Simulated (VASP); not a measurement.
A run of VASP 6.6.1 is set up as follows.

INCAR

```
SYSTEM = MnO
ALGO = Normal
EDIFF = 1E-6
ENCUT = 600
GGA = PE
GGA_COMPAT = .False.
ISIF = 2
ISMEAR = 0
LASPH = .True.
LCHARG = .False.
LREAL = .False.
LWAVE = .False.
NBANDS = 27
NELM = 120
PREC = Accurate
SIGMA = 0.05
```

Contents of KPOINTS:

```
k-points
0
Gamma
  12 12 6
  0 0 0
```

POSCAR

```
MnO
1.0
    3.3980152691      0.0000000000      0.0000000000
   -1.6990076346      2.9427675455      0.0000000000
    0.0000000000      0.0000000000      5.3024085056
Mn O
2 2
Direct
    0.3333333333      0.6666666667     -0.0020889673
    0.6666666667      0.3333333333      0.4979110327
    0.3333333333      0.6666666667      0.3885189673
    0.6666666667      0.3333333333      0.8885189673
```

Potentials or basis: VASP PAW PBE potentials, release 64 (Mn_pv, O).

Launch:

```console
$ cat potpaw_PBE.64/Mn_pv/POTCAR potpaw_PBE.64/O/POTCAR > POTCAR
$ mpirun -np 1 vasp_std > vasp.out
```

Predict the band gap on the k mesh.

zero (band 19 reaches 5.86 eV, above the bottom of band 20 at 4.96 eV).

What does it give for the largest force?

0.259 eV/Å.

Forces on the atoms (eV/Å):
```
Mn   0.000  0.000  0.259
Mn   0.000  0.000  0.259
O    0.000  0.000 -0.259
O    0.000  0.000 -0.259
```

Caveat: the run has no spin polarisation; semilocal functionals often make such compounds metallic where correlation or magnetic order opens a gap, which also shifts bond lengths. Spin polarisation is off, so any magnetic state and its effect on volume and gap are missing.

Cost: the PBE single point behind this (4 atoms in its input) took 1.8 min on one MPI rank of Intel Xeon 6975P-C. The host was shared with other jobs.
